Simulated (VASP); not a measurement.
# LuAl3N4 (P-43m) in VASP: relaxation of cell and atoms with PBE

Aim: the relaxation of cell and atoms of LuAl3N4 with PBE.

Everything below comes from runs of VASP 6.6.1. Logs are shortened: lines on timing, memory, paths and dates and some standing lists are left out, and cuts for length are marked.

**1. The cell of the first run**

The structure is cubic, space group P-43m (No. 215). The conventional cell has a = 4.976 Å, b = 4.976 Å, c = 4.976 Å, α = 90.00°, β = 90.00°, γ = 90.00°. Within 2.9 Å of Lu (site symmetry -43m) lie 4 N at 2.21 Å and 6 Al at 2.49 Å. Within 2.9 Å of Al (site symmetry -42m) lie 4 N at 2.17 Å and 2 Lu at 2.49 Å. Within 2.9 Å of N (site symmetry 3m) lie 3 Al at 2.17 Å and 1 Lu at 2.21 Å.

The cell was generated, and may not be a known phase.

**2. Relaxation of cell and atoms, PBE**

INCAR

```
SYSTEM = LuAl3N4
ALGO = Normal ; EDIFF = 1E-7
EDIFFG = -0.08 ; ENCUT = 600
GGA = PE ; GGA_COMPAT = .FALSE.
IBRION = 2 ; ISIF = 3
ISMEAR = 0 ; LASPH = .TRUE.
LCHARG = .FALSE. ; LREAL = .FALSE.
LWAVE = .FALSE. ; NELM = 120
NELMIN = 4 ; NSW = 36
PREC = Accurate ; SIGMA = 0.15
```

KPOINTS

```
k-points
0
G
  3 3 3
  0 0 0
```

POSCAR

```
LuAl3N4
1.0
    4.9761941300      0.0000000000      0.0000000000
    0.0000000000      4.9761941300      0.0000000000
    0.0000000000      0.0000000000      4.9761941300
Lu Al N
1 3 4
Direct
    0.0000000000      0.0000000000      0.0000000000
    0.0000000000      0.0000000000      0.5000000000
    0.0000000000      0.5000000000      0.0000000000
    0.5000000000      0.0000000000      0.0000000000
    0.7435122700      0.7435122700      0.2564877300
    0.7435122700      0.2564877300      0.7435122700
    0.2564877300      0.7435122700      0.7435122700
    0.2564877300      0.2564877300      0.2564877300
```

Potentials or basis: VASP PAW PBE potentials, release 64 (Lu, Al, N).

Command:

```console
$ cat potpaw_PBE.64/Lu/POTCAR potpaw_PBE.64/Al/POTCAR potpaw_PBE.64/N/POTCAR > POTCAR
$ mpirun -np 1 vasp_std > vasp.out
```

OUTCAR:

```text
SYSTEM = LuAl3N4
   EDIFF = 1E-7
   EDIFFG = -0.08
   ENCUT = 600
   GGA = PE
   IBRION = 2
   ISIF = 3
   ISMEAR = 0
   LASPH = .TRUE.
   LREAL = .FALSE.
   NELM = 120
   NELMIN = 4
   NSW = 36
   PREC = Accurate

 ion  position               nearest neighbor table
   1  0.000  0.000  0.000-   5 2.21   6 2.21   7 2.21   8 2.21   3 2.49   4 2.49   2 2.49   2 2.49
                             3 2.49   4 2.49
   2  0.000  0.000  0.500-   5 2.17   6 2.17   7 2.17   8 2.17   1 2.49   1 2.49
   3  0.000  0.500  0.000-   5 2.17   6 2.17   7 2.17   8 2.17   1 2.49   1 2.49
   4  0.500  0.000  0.000-   5 2.17   6 2.17   7 2.17   8 2.17   1 2.49   1 2.49
   5  0.744  0.744  0.256-   2 2.17   3 2.17   4 2.17   1 2.21
   6  0.744  0.256  0.744-   2 2.17   3 2.17   4 2.17   1 2.21
   7  0.256  0.744  0.744-   2 2.17   3 2.17   4 2.17   1 2.21
   8  0.256  0.256  0.256-   2 2.17   3 2.17   4 2.17   1 2.21

  LATTYP: Found a simple cubic cell.
 ALAT       =     4.9761941300

  Lattice vectors:

 A1 = (   4.9761941300,   0.0000000000,   0.0000000000)
 A2 = (   0.0000000000,   4.9761941300,   0.0000000000)
 A3 = (   0.0000000000,   0.0000000000,   4.9761941300)

Analysis of symmetry for initial positions (statically):
=====================================================================
 Subroutine PRICEL returns:
 Original cell was already a primitive cell.

 Routine SETGRP: Setting up the symmetry group for a
 simple cubic supercell.

 Subroutine GETGRP returns: Found 24 space group operations
 (whereof 24 operations were pure point group operations)
 out of a pool of 48 trial point group operations.

The static configuration has the point symmetry T_d .

Analysis of symmetry for dynamics (positions and initial velocities):
=====================================================================
 Subroutine PRICEL returns:
 Original cell was already a primitive cell.

 Routine SETGRP: Setting up the symmetry group for a
 simple cubic supercell.

 Subroutine GETGRP returns: Found 24 space group operations
 (whereof 24 operations were pure point group operations)
 out of a pool of 48 trial point group operations.

The dynamic configuration has the point symmetry T_d .

 Subroutine INISYM returns: Found 24 space group operations
 (whereof 24 operations are pure point group operations),
 and found     1 'primitive' translations

----------------------------------------------------------------------------------------

                                     Primitive cell

  volume of cell :     123.2230
[... 70 lines left out ...]
 SYSTEM =  LuAl3N4
   PREC   = accura    normal or accurate (medium, high low for compatibility)
   ISTART =      0    job   : 0-new  1-cont  2-samecut
   ICHARG =      2    charge: 1-file 2-atom 10-const
   ISPIN  =      1    spin polarized calculation?
   LNONCOLLINEAR =      F non collinear calculations
   LSORBIT =      F    spin-orbit coupling
   LASPH  =      T    aspherical Exc in radial PAW
   ENCUT  =  600.0 eV  44.10 Ry    6.64 a.u.   9.94  9.94  9.94*2*pi/ulx,y,z
   NELM   =    120;   NELMIN=  4; NELMDL= -5     # of ELM steps
   EDIFF  = 0.1E-06   stopping-criterion for ELM
   LREAL  =      F    real-space projection
   EDIFFG = -.8E-01   stopping-criterion for IOM
   NSW    =     36    number of steps for IOM
   IBRION =      2    ionic relax: 0-MD 1-quasi-New 2-CG
   NFREE  =      1    steps in history (QN), initial steepest desc. (CG)
   ISIF   =      3    stress and relaxation
   ISYM   =      2    0-nonsym 1-usesym 2-fastsym
   POTIM  = 0.5000    time-step for ionic-motion
   TEBEG  =    0.0;   TEEND  =   0.0 temperature during run
   PSTRESS=    0.0 pullay stress
   NELECT =      54.0000    total number of electrons
   NUPDOWN=      -1.0000    fix difference up-down
   EMIN   =  10.00;   EMAX   =-10.00  energy-range for DOS
   EFERMI =   0.00;   METHOD = LEGACY
   ISMEAR =     0;   SIGMA  =   0.15  broadening in eV -4-tet -1-fermi 0-gaus
   EFERMI_NEDOS =   21; number of points for ismear=-14 and -15
   IALGO  =     38    algorithm
   IMIX   =      4    mixing-type and parameters
     AMIX     =   0.40;   BMIX     =  1.00
     AMIX_MAG =   1.60;   BMIX_MAG =  1.00
  volume/ion in A,a.u.               =      15.40       103.94
  Fermi-wavevector in a.u.,A,eV,Ry     =   1.243489  2.349854 21.038226  1.546266
  Thomas-Fermi vector in A             =   2.377798
   LORBIT       =      0    0 simple, 1 ext, 2 COOP (PROOUT), +10 PAW based schemes
   GGA     = PE    functional components
   LHFCALC =     F    Hartree Fock is set to
   AEXX    =    0.0000 exact exchange contribution
   IVDW    =     0    specifies the selected vdW correction
   LEPSILON=     F    determine dielectric tensor
   LRPA    =     F    only Hartree local field effects (RPA)
 conjugate gradient relaxation of ions
 non-spin polarized calculation
 Gauss-broadening in eV      SIGMA  =   0.15
  energy-cutoff  :      600.00
  volume of cell :      123.22
 maximum number of plane-waves:      4113
 NGX is ok and might be reduce to    40

--------------------------------------- Ionic step        1  -------------------------------------------

 number of electron      53.9999985 magnetization

 Free energy of the ion-electron system (eV)
  ---------------------------------------------------
  ext. energy  EPLUGINS =         0.00000000
  ---------------------------------------------------
  free energy    TOTEN  =       -46.76005352 eV

  energy without entropy =      -46.76005352  energy(sigma->0) =      -46.76005352

------------------------ aborting loop because EDIFF is reached ----------------------------------------

  FORCE on cell =-STRESS in cart. coord.  units (eV):
  Direction    XX          YY          ZZ          XY          YZ          ZX
  --------------------------------------------------------------------------------------
  -------------------------------------------------------------------------------------
  Total       -2.7207090     -2.7207090     -2.7207090      0.0000000      0.0000000      0.0000000
  in kB      -35.3753492    -35.3753492    -35.3753492      0.0000000      0.0000000      0.0000000
  external PRESSURE =     -35.3753492 kB  Pullay stress =       0.0000000 kB
[... 281 lines left out ...]
--------------------------------------- Ionic step        8  -------------------------------------------

 number of electron      53.9999997 magnetization

 Free energy of the ion-electron system (eV)
  ---------------------------------------------------
  ext. energy  EPLUGINS =         0.00000000
  ---------------------------------------------------
  free energy    TOTEN  =       -48.38215378 eV

  energy without entropy =      -48.38215377  energy(sigma->0) =      -48.38215378

 E-fermi :   2.2515     XC(G=0):  -9.1706

 val. band max:        1.6475848362   @ k =   0.3333   0.3333   0.0000
 cond. band min:       2.8023000248   @ k =   0.0000   0.0000   0.0000
 fundamental gap:      1.1547151886
 Fermi energy:         2.2515203693

 k-point     1 :       0.0000    0.0000    0.0000
  band No.  band energies     occupation
      1     -51.4380      2.00000
      2     -22.7694      2.00000
      3     -22.7694      2.00000
      4     -22.7694      2.00000
      5     -11.7553      2.00000
      6     -10.0685      2.00000
[... 164 lines left out ...]
  FREE ENERGIE OF THE ION-ELECTRON SYSTEM (eV)
  ---------------------------------------------------
  free  energy   TOTEN  =       -48.3821537814 eV

  energy  without entropy=      -48.3821537721  energy(sigma->0) =      -48.38215378

 reached required accuracy - stopping structural energy minimisation
```

OSZICAR:

```text
N       E                     dE             d eps       ncg     rms          rms(c)
DAV:   1     0.441021161436E+03    0.44102E+03   -0.25311E+04   376   0.475E+03
DAV:   2     0.220031515410E+02   -0.41902E+03   -0.40393E+03   344   0.764E+02
DAV:   3    -0.465963534766E+02   -0.68600E+02   -0.66990E+02   304   0.163E+02
[... 123 lines left out ...]
DAV:   5    -0.483820954709E+02   -0.91745E-04   -0.14604E-04   376   0.813E-02    0.390E-02
DAV:   6    -0.483821487435E+02   -0.53273E-04   -0.13648E-04   440   0.418E-01    0.666E-03
DAV:   7    -0.483821534597E+02   -0.47162E-05   -0.38512E-05   440   0.373E-02    0.677E-03
DAV:   8    -0.483821537161E+02   -0.25636E-06   -0.26557E-06   376   0.696E-03    0.787E-03
DAV:   9    -0.483821537814E+02   -0.65300E-07   -0.97582E-08   200   0.284E-03
   8 F= -.48382154E+02 E0= -.48382154E+02  d E =-.207295E-02
```

CONTCAR:

```text
LuAl3N4
   1.00000000000000
     5.0863259914311403   -0.0000000000000000    0.0000000000000000
     0.0000000000000000    5.0863259914311403    0.0000000000000000
     0.0000000000000000    0.0000000000000000    5.0863259914311403
  Lu              Al              N
     1     3     4
Direct
     1.0000000000000000    0.0000000000000000    0.0000000000000000
     0.0000000000000000    0.0000000000000000    0.5000000000000000
     1.0000000000000000    0.5000000000000000    0.0000000000000000
     0.5000000000000000    0.0000000000000000    0.0000000000000000
     0.7686401450905141    0.7686401450905141    0.2313598549094858
     0.7686401450905141    0.2313598549094858    0.7686401450905141
     0.2313598549094858    0.7686401450905141    0.7686401450905141
     0.2313598549094858    0.2313598549094858    0.2313598549094858

  0.00000000E+00  0.00000000E+00  0.00000000E+00
  0.00000000E+00  0.00000000E+00  0.00000000E+00
  0.00000000E+00  0.00000000E+00  0.00000000E+00
  0.00000000E+00  0.00000000E+00  0.00000000E+00
  0.00000000E+00  0.00000000E+00  0.00000000E+00
  0.00000000E+00  0.00000000E+00  0.00000000E+00
  0.00000000E+00  0.00000000E+00  0.00000000E+00
  0.00000000E+00  0.00000000E+00  0.00000000E+00
```

Run time: 4.9 min. Hardware: 1 thread of Intel Xeon (Emerald Rapids), shared host; peak memory 0.26 GiB.

What came out:

- Free energy: -48.3822 eV
- Relaxed volume: 16.45 Å³/atom
- Relaxed cell: a = 5.086 Å, b = 5.086 Å, c = 5.086 Å, α = 90.00°, β = 90.00°, γ = 90.00°
- Space group after relaxing (to 0.1 Å): P-43m (No. 215)
- Energy gained by relaxing: 202.8 meV/atom
- Ionic steps: 8
- Pressure after relaxing: -0.1 GPa
- Band gap on the k mesh: 1.15 eV (least direct gap 1.27 eV)

The path:
```csv
step,energy change (eV),largest force (eV/Å),pressure (GPa),volume (Å³)
1,0.0000,3.6059,-3.54,123.22
2,-1.2123,0.3322,10.72,117.26
3,-1.2547,0.4509,7.90,118.10
4,-1.6121,0.0629,1.34,129.19
5,-1.6199,0.1441,0.64,130.98
6,-1.6200,0.1579,0.51,131.29
7,-1.6203,0.1441,-0.45,131.87
8,-1.6221,0.0011,-0.12,131.59
```

Final structure:
```
CELL_PARAMETERS angstrom
5.08633 0.00000 0.00000
0.00000 5.08633 0.00000
0.00000 0.00000 5.08633
ATOMIC_POSITIONS crystal
Lu 0.00000 0.00000 0.00000
Al 0.00000 0.00000 0.50000
Al 0.00000 0.50000 0.00000
Al 0.50000 0.00000 0.00000
N 0.76864 0.76864 0.23136
N 0.76864 0.23136 0.76864
N 0.23136 0.76864 0.76864
N 0.23136 0.23136 0.23136
```

Levels at points of the mesh, in eV from the valence-band top:
```tsv
k point	band 24	band 25	band 26	band 27	band 28	band 29	band 30	band 31
(0.00, 0.00, 0.00)	-1.45	-0.11	-0.11	-0.11	1.15	3.31	3.31	3.31
```

Caveat: the k points lie up to 0.41 Å⁻¹ apart in the final cell; spin-orbit coupling is left out, which moves the levels of the heavy elements; an odd mesh through Γ misses points on the zone boundary, where band edges can lie.
